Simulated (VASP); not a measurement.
# Sb (R-3m) in VASP: notebook, part 2 of 2

VASP 6.6.1. The steps go on from the part before.

## 3. Single point, PBEsol

This run uses another cell than the first one, of 25.46 Å³/atom.

The input, INCAR:

```
  PREC = Accurate
  ENCUT = 520
  EDIFF = 1E-6
  ISMEAR = -1
  SIGMA = 0.05
  LREAL = False
  LASPH = True
  NELM = 80
  ALGO = Normal
  ISIF = 2
  LWAVE = False
  LCHARG = False
  GGA = PS
  NBANDS = 12
```

The input, KPOINTS:

```
Automatic mesh
0
Gamma
  8 8 8
```

The input, POSCAR:

```
Sb
1.0
    2.0907177240      1.2070764407      3.3630979609
   -2.0907177240      1.2070764407      3.3630979609
    0.0000000000     -2.4141528814      3.3630979609
Sb
2
Direct
    0.7529875659      0.7529875659      0.7529875659
    0.2470124341      0.2470124341      0.2470124341
```

Potentials or basis: VASP PAW PBE potentials, release 64 (Sb).

On the command line:

```bash
> cat potpaw_PBE.64/Sb/POTCAR > POTCAR
> mpirun -np 1 vasp_std > vasp.out
```

OUTCAR:

```text
PREC = Accurate
   ENCUT = 520
   EDIFF = 1E-6
   ISMEAR = -1
   LREAL = False
   LASPH = True
   NELM = 80
   ISIF = 2
   GGA = PS

 ion  position               nearest neighbor table
   1  0.753  0.753  0.753-   2 2.91   2 2.91   2 2.91   2 2.98   2 2.98   2 2.98
   2  0.247  0.247  0.247-   1 2.91   1 2.91   1 2.91   1 2.98   1 2.98   1 2.98

  LATTYP: Found a trigonal (rhomboedric) cell.
 ALAT       =     4.1398746394
 COS(alpha) =     0.4899104611

  Lattice vectors:

 A1 = (   2.0907177240,   1.2070764407,   3.3630979609)
 A2 = (  -2.0907177240,   1.2070764407,   3.3630979609)
 A3 = (   0.0000000000,  -2.4141528814,   3.3630979609)

Analysis of symmetry for initial positions (statically):
=====================================================================
 Subroutine PRICEL returns:
 Original cell was already a primitive cell.

 Routine SETGRP: Setting up the symmetry group for a
 trigonal (rhombohedral) supercell.

 Subroutine GETGRP returns: Found 12 space group operations
 (whereof 12 operations were pure point group operations)
 out of a pool of 12 trial point group operations.

The static configuration has the point symmetry D_3d.

Analysis of symmetry for dynamics (positions and initial velocities):
=====================================================================
 Subroutine PRICEL returns:
 Original cell was already a primitive cell.

 Routine SETGRP: Setting up the symmetry group for a
 trigonal (rhombohedral) supercell.

 Subroutine GETGRP returns: Found 12 space group operations
 (whereof 12 operations were pure point group operations)
 out of a pool of 12 trial point group operations.

The dynamic configuration has the point symmetry D_3d.

 Subroutine INISYM returns: Found 12 space group operations
 (whereof 12 operations are pure point group operations),
 and found     1 'primitive' translations

----------------------------------------------------------------------------------------

[... 114 lines left out ...]
  Fermi-wavevector in a.u.,A,eV,Ry     =   0.951556  1.798181 12.319525  0.905460
  Thomas-Fermi vector in A             =   2.080037
   LORBIT       =      0    0 simple, 1 ext, 2 COOP (PROOUT), +10 PAW based schemes
   GGA     = PS    functional components
   LHFCALC =     F    Hartree Fock is set to
   AEXX    =    0.0000 exact exchange contribution
   IVDW    =     0    specifies the selected vdW correction
   LEPSILON=     F    determine dielectric tensor
   LRPA    =     F    only Hartree local field effects (RPA)
 non-spin polarized calculation
  energy-cutoff  :      520.00
  volume of cell :       50.92
 maximum number of plane-waves:      1387
   NGX = 15   NGY = 15   NGZ = 15

 number of electron      10.0000000 magnetization

 Free energy of the ion-electron system (eV)
  ---------------------------------------------------
  ext. energy  EPLUGINS =         0.00000000
  ---------------------------------------------------
  free energy    TOTEN  =        -8.87688732 eV

  energy without entropy =       -8.86840025  energy(sigma->0) =       -8.87264379

 E-fermi :   9.1683     XC(G=0): -10.4338

 val. band max:        9.1644388689   @ k =  -0.3750   0.2500   0.1250
 cond. band min:       9.1737006481   @ k =   0.3750   0.0000   0.0000
 fundamental gap:      0.0092617791
 Fermi energy:         9.1683463200

 k-point     1 :       0.0000    0.0000    0.0000
  band No.  band energies     occupation
      1      -4.6102      2.00000
      2       5.6297      2.00000
      3       7.1217      2.00000
      4       7.1217      2.00000
      5       7.3399      2.00000
      6      12.6882      0.00000
      7      12.7964      0.00000
      8      12.7964      0.00000
      9      13.6622      0.00000
     10      13.6622      0.00000
     11      13.9276      0.00000
     12      15.5114      0.00000
[... 331 lines left out ...]
 k-point    24 :       0.3750    0.1250    0.1250
  band No.  band energies     occupation
      1      -3.3540      2.00000
      2       1.4571      2.00000
      3       5.7296      2.00000
      4       8.4073      2.00000
      5       8.8756      1.99429
      6       9.2977      0.13992
      7       9.9494      0.00000
      8      13.1863      0.00000
      9      14.0213      0.00000
     10      14.8792      0.00000
     11      17.8183      0.00000
     12      18.5201      0.00000

 [... further k-points ...]
[... 5 lines left out ...]
  --------------------------------------------------------------------------------------
  -------------------------------------------------------------------------------------
  Total        3.2857170      3.2857170      3.2592324      0.0000000     -0.0000000     -0.0000000
  in kB      103.3760179    103.3760179    102.5427509      0.0000000     -0.0000000     -0.0000000
  external PRESSURE =     103.0982622 kB  Pullay stress =       0.0000000 kB

 VOLUME and BASIS-vectors are now :
 -----------------------------------------------------------------------------
  energy-cutoff  :      520.00
  volume of cell :       50.92
      direct lattice vectors                 reciprocal lattice vectors
     2.090717724  1.207076441  3.363097961     0.239152323  0.138074658  0.099114964
    -2.090717724  1.207076441  3.363097961    -0.239152323  0.138074658  0.099114964
     0.000000000 -2.414152881  3.363097961     0.000000000 -0.276149316  0.099114964

 POSITION                                       TOTAL-FORCE (eV/Angst)
 -----------------------------------------------------------------------------------
      0.00000      0.00000      7.59711         0.000000      0.000000     -0.020610
      0.00000      0.00000      2.49218         0.000000      0.000000      0.020610
 -----------------------------------------------------------------------------------
    total drift:                               -0.000000     -0.000000     -0.000000

  FREE ENERGIE OF THE ION-ELECTRON SYSTEM (eV)
  ---------------------------------------------------
  free  energy   TOTEN  =        -8.8768873245 eV

  energy  without entropy=       -8.8684002464  energy(sigma->0) =       -8.87264379
```

OSZICAR:

```text
N       E                     dE             d eps       ncg     rms          rms(c)
DAV:   1     0.363027249445E+02    0.36303E+02   -0.36158E+03  1560   0.663E+02
DAV:   2    -0.697441690866E+01   -0.43277E+02   -0.41934E+02  1984   0.114E+02
DAV:   3    -0.887644589755E+01   -0.19020E+01   -0.18837E+01  1900   0.257E+01
DAV:   4    -0.889194769320E+01   -0.15502E-01   -0.15472E-01  1816   0.277E+00
DAV:   5    -0.889210663484E+01   -0.15894E-03   -0.15894E-03  1892   0.317E-01    0.354E+00
DAV:   6    -0.888246350785E+01    0.96431E-02   -0.11260E-03  1792   0.204E-01    0.215E+00
DAV:   7    -0.887687635137E+01    0.55872E-02   -0.24966E-03  1768   0.306E-01    0.492E-02
DAV:   8    -0.887688626149E+01   -0.99101E-05   -0.81844E-05  1812   0.539E-02    0.157E-02
DAV:   9    -0.887688756329E+01   -0.13018E-05   -0.60284E-06  1904   0.148E-02    0.381E-03
DAV:  10    -0.887688732450E+01    0.23879E-06   -0.78832E-07  1244   0.473E-03
   1 F= -.88768873E+01 E0= -.88726438E+01  d E =-.848708E-02
```

stdout:

```text
POSCAR found type information on POSCAR Sb
 POSCAR found :  1 types and       2 ions
 scaLAPACK will be used
 -----------------------------------------------------------------------------
|                                                                             |
|                                                                             |
|     You enforced a specific xc type in the INCAR file but a different       |
|     I HOPE YOU KNOW WHAT YOU ARE DOING!                                     |
|                                                                             |
 -----------------------------------------------------------------------------

 LDA part: xc-table for (Slater+PW92), standard interpolation
 POSCAR, INCAR and KPOINTS ok, starting setup
 FFT: planning ... GRIDC
 FFT: planning ... GRID_SOFT
 FFT: planning ... GRID
 WAVECAR not read
 entering main loop
```

Run time: 14 s. Hardware: 1 thread of AMD EPYC 9R45 (Zen 5), shared host; peak memory 0.15 GiB.

Results:

```yaml
Free_energy: -8.8769 eV
Pressure: 10.3 GPa
Largest_force: 0.021 eV/Å
Band_gap_on_the_k_mesh: zero (bands 5 and 6 overlap by 0.96 eV)
```

Forces in eV/Å, atoms in the order of the input:
```
Sb   0.000  0.000 -0.021
Sb   0.000  0.000  0.021
```

Levels at points of the mesh, in eV from the Fermi level:
```tsv
k point	band 1	band 2	band 3	band 4	band 5	band 6	band 7	band 8	band 9	band 10
(0.00, 0.00, 0.00)	-13.78	-3.54	-2.05	-2.05	-1.83	3.52	3.63	3.63	4.49	4.49
(0.50, 0.00, 0.00)	-10.72	-10.59	-1.07	-0.90	-0.63	-0.61	0.39	0.52	9.11	9.19
(0.50, 0.50, 0.00)	-10.72	-7.44	-6.77	-4.41	-4.26	1.45	6.20	6.23	8.97	9.51
(0.50, 0.50, 0.50)	-10.79	-10.38	-1.04	-1.04	-0.78	-0.78	0.13	0.45	9.11	9.59
```

Caveat: the cell stands under pressure; the PAW data sets were made with another functional, which shifts forces and pressure a little; spin-orbit coupling is left out, which moves the levels of the heavy elements.

The gap in the log of VASP goes by the Fermi energy; the results here count the filled bands.